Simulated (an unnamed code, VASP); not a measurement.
# AgBr: VASP beside the unnamed code

Contents of INCAR:

```
SYSTEM = AgBr
PREC = Accurate
ENCUT = 500
EDIFF = 1E-6
ISMEAR = -1
SIGMA = 0.03
LREAL = .FALSE.
LASPH = .TRUE.
NELM = 120
ALGO = Normal
ISIF = 2
LWAVE = .FALSE.
LCHARG = .FALSE.
GGA = PE
NBANDS = 16
GGA_COMPAT = .FALSE.
```

KPOINTS

```
regular mesh
0
G
  7 7 7
  0 0 0
```

The input POSCAR:

```
AgBr
1.0
    0.0000000000      2.8571895000      2.8860500000
    2.8571895000      0.0000000000      2.8860500000
    2.8571895000      2.8571895000      0.0000000000
Ag Br
1 1
Direct
    0.5000000000      0.5000000000      0.5000000000
    0.0000000000      0.0000000000      0.0000000000
```

Input for the unnamed code:

```yaml
crystal:
  lattice:
    - [0.0, 2.8571895, 2.88605]
    - [2.8571895, 0.0, 2.88605]
    - [2.8571895, 2.8571895, 0.0]
  atoms:
    - { symbol: Ag, position: [0.5, 0.5, 0.5] }
    - { symbol: Br, position: [0.0, 0.0, 0.0] }
kpoints:
  mp_grid: { grid: [7, 7, 7] }
  band_path:
    path:
      - [0.0, 0.0, 0.0]
      - [0.0, 0.5, 0.5]
      - [0.25, 0.75, 0.5]
      - [0.0, 0.5, 0.0]
      - [0.0, 0.0, 0.0]
      - [0.5, 0.5, 0.0]
      - [0.3725125, 0.6274875, 0.0]
      - [-0.3725125, 0.3725125, 0.0]
      - [0.0, 0.0, 0.0]
    npoints: 5
scf:
  occupations: { method: fermi_dirac, width: 0.03 }
hamiltonian:
  xc: pbe
  pseudopotentials: { kind: all_electron, lapw: { basis_error: 0.0005 } }
output:
  forces: true
  stress: true
  eigenvalues: true
```

Change from the starting cell: equal xx and yy strain of -1 %.

Alike in both runs: task single point; functional PBE; k mesh 7 × 7 × 7; occupations fermi-dirac, width 0.03 eV; no spin polarisation.

|  | VASP | unnamed code |
| --- | --- | --- |
| version | VASP 6.6.1 | unnamed code |
| potentials or method | VASP PAW PBE potentials, release 64 (Ag, Br), cutoff 500 eV | all-electron LAPW, scalar-relativistic |

```csv
,VASP,unnamed code,unnamed code less VASP
pressure (GPa),2.5,2.5,+0.04
"traceless stress, the component that is largest in VASP (GPa)",-0.25,-0.25,-0.002
```

The unnamed code ran all-electron here, and VASP with PAW potentials.

Run times:

- unnamed code: 7.7 s of wall time on 1 thread of an Intel Xeon 6975P-C (Granite Rapids), started by `dft run input.yaml --threads 1 --pin off --max-ram 3072MiB --backend cpu --events-out ev --progress --plain --runs-dir out`.

Each time is that of a single run on a host shared with other jobs, which can slow it. A time includes anything else that the run computed. The unnamed code was a development build. These times show the scale of the cost.
